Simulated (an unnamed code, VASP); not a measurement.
## Sn4Se3 in VASP and in the unnamed code

```
Sn Se
1.0
     4.28621    0.00000    0.00000
    -2.14311    3.71197    0.00000
     0.00000    0.00000   25.49904
Sn Se
4 3
Direct
  0.66667 0.33333 0.29413
  0.33333 0.66667 0.43138
  0.00000 0.00000 0.56862
  0.66667 0.33333 0.70587
  0.00000 0.00000 0.36275
  0.66667 0.33333 0.50000
  0.33333 0.66667 0.63725
```

Alike in both runs: task single point; functional PBE; k mesh 9 × 9 × 1; occupations gaussian, width 0.05 eV; no spin polarisation.

```csv
,VASP,unnamed code
version,VASP 6.6.1,unnamed code
potentials or method,"VASP PAW PBE potentials, release 64 (Sn_d, Se)","scalar-relativistic, plane waves, PAW"
plane-wave cutoff (eV),520,420
valence electrons in the cell,74,104
```

|  | VASP | unnamed code | unnamed code less VASP |
| --- | --- | --- | --- |
| gap on the k mesh at the Fermi level (eV) | none | none | - |
| rms of the force components (eV/Å) | 0.183 | 0.185 | +0.0020 |

A gap of «none» marks a metal or a gap that the smearing closes. With one functional, cell and mesh, what is left measures potentials, basis and numerics. VASP's potentials hold 74 valence electrons a cell and the unnamed code's 104, so a difference there can come from the potentials and not from the codes. The unnamed code's warnings: xc potential rough in thin density.

Time and hardware:

|  | VASP | unnamed code |
| --- | --- | --- |
| wall time | not given | 33 s |
| run on | 1 core | 1 thread |
| processor | virtual AMD Turin | AMD EPYC 7R43 (Zen 3) |
| launch command | `mpirun -np 1 vasp_std > vasp.out` | `dft run input.yaml --threads 1 --pin off --max-ram 2560MiB --backend cpu --events-out ev --progress --plain --runs-dir out` |

Each time is that of a single run on a shared host, so it is rough. A run may also have computed things that aren't shown. The unnamed code was a development build. These times show the scale of the cost.
